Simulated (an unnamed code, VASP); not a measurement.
## BaSrTi2O6 in VASP and in the unnamed code

Contents of INCAR:

```
  PREC = Accurate
  ENCUT = 520
  EDIFF = 1E-6
  ISMEAR = 0
  SIGMA = 0.02
  LREAL = Auto
  LASPH = True
  NELM = 100
  ALGO = Normal
  ISIF = 2
  LWAVE = False
  LCHARG = False
  GGA = PS
  NBANDS = 96
```

Contents of KPOINTS:

```
regular mesh
0
Gamma
  4 4 4
```

POSCAR

```
BaSrTi2O6
1.0
   -3.9327098750      3.9327098750      3.9278418308
    3.9327098750     -3.9327098750      3.9278418308
    3.9327098750      3.9327098750     -3.9278418308
Ba Sr Ti O
2 2 4 12
Direct
    0.5000000000      0.5000000000      0.5000000000
    0.0000000000      0.0000000000      0.5000000000
    0.0000000000      0.5000000000      0.0000000000
    0.5000000000      0.0000000000      0.0000000000
    0.0000000000      0.0000000000      0.0000000000
    0.5000000000      0.5000000000      0.0000000000
    0.5000000000      0.0000000000      0.5000000000
    0.0000000000      0.5000000000      0.5000000000
   -0.0036056372      0.2500000000      0.2463943628
    0.4963943628      0.7500000000      0.2463943628
    0.5036056372      0.2500000000      0.7536056372
    0.0036056372      0.7500000000      0.7536056372
    0.2500000000     -0.0036056372      0.2463943628
    0.7500000000      0.4963943628      0.2463943628
    0.7500000000      0.0036056372      0.7536056372
    0.2500000000      0.5036056372      0.7536056372
    0.2500000000      0.2500000000      0.0000000000
    0.7500000000      0.7500000000      0.0000000000
    0.7500000000      0.2500000000      0.5000000000
    0.2500000000      0.7500000000      0.5000000000
```

Input for the unnamed code:

```yaml
crystal:
  lattice:
    - [-3.932709875, 3.932709875, 3.9278418308]
    - [3.932709875, -3.932709875, 3.9278418308]
    - [3.932709875, 3.932709875, -3.9278418308]
  atoms:
    - { symbol: Ba, position: [0.5, 0.5, 0.5] }
    - { symbol: Ba, position: [0.0, 0.0, 0.5] }
    - { symbol: Sr, position: [0.0, 0.5, 0.0] }
    - { symbol: Sr, position: [0.5, 0.0, 0.0] }
    - { symbol: Ti, position: [0.0, 0.0, 0.0] }
    - { symbol: Ti, position: [0.5, 0.5, 0.0] }
    - { symbol: Ti, position: [0.5, 0.0, 0.5] }
    - { symbol: Ti, position: [0.0, 0.5, 0.5] }
    - { symbol: O, position: [-0.0036056372, 0.25, 0.2463943628] }
    - { symbol: O, position: [0.4963943628, 0.75, 0.2463943628] }
    - { symbol: O, position: [0.5036056372, 0.25, 0.7536056372] }
    - { symbol: O, position: [0.0036056372, 0.75, 0.7536056372] }
    - { symbol: O, position: [0.25, -0.0036056372, 0.2463943628] }
    - { symbol: O, position: [0.75, 0.4963943628, 0.2463943628] }
    - { symbol: O, position: [0.75, 0.0036056372, 0.7536056372] }
    - { symbol: O, position: [0.25, 0.5036056372, 0.7536056372] }
    - { symbol: O, position: [0.25, 0.25, 0.0] }
    - { symbol: O, position: [0.75, 0.75, 0.0] }
    - { symbol: O, position: [0.75, 0.25, 0.5] }
    - { symbol: O, position: [0.25, 0.75, 0.5] }
basis:
  ecutwfc: 420
kpoints:
  mp_grid: { grid: [4, 4, 4] }
  band_path: { path: [[0.0, 0.0, 0.0], [0.5, 0.5, 0.5]], npoints: 1 }
hamiltonian:
  xc: pbesol
scf:
  occupations: { method: gaussian, width: 0.02 }
  n_extra_bands: 13
output:
  forces: true
  stress: true
  eigenvalues: true
```

Alike in both runs: task single point; functional PBEsol; k mesh 4 × 4 × 4; occupations gaussian, width 0.02 eV; no spin polarisation.

```csv
,VASP,unnamed code
version,VASP 6.6.1,unnamed code
potentials or method,"VASP PAW PBE potentials, release 64 (Ba_sv, Sr_sv, Ti_sv, O)","scalar-relativistic, plane waves, PAW"
plane-wave cutoff (eV),520,420
valence electrons in the cell,160,160
```

```csv
,VASP,unnamed code,unnamed code less VASP
gap on the k mesh at the Fermi level (eV),1.77,1.83,+0.053
least direct gap on the mesh (eV),1.85,1.88,+0.029
pressure (GPa),1.4,0.0,-1.38
rms of the force components (eV/Å),0.018,0.000,-0.0174
```

VASP's potentials were made for PBE, not for PBEsol. Atom by atom the forces differ by 0.017 eV/Å (rms over components).

Neither program's run includes spin-orbit coupling.

Run times:

- unnamed code: 5.1 s of wall time on 8 threads of an Intel Xeon Platinum 8375C (Ice Lake), started by `dft run input.yaml --threads 8 --pin off --max-ram 22528MiB --backend cpu --events-out ev --progress --plain --runs-dir out`.

Each time is that of a single run on a shared host, so it is rough. A time includes anything else that the run computed. The unnamed code was a development build. These times show the scale of the cost.
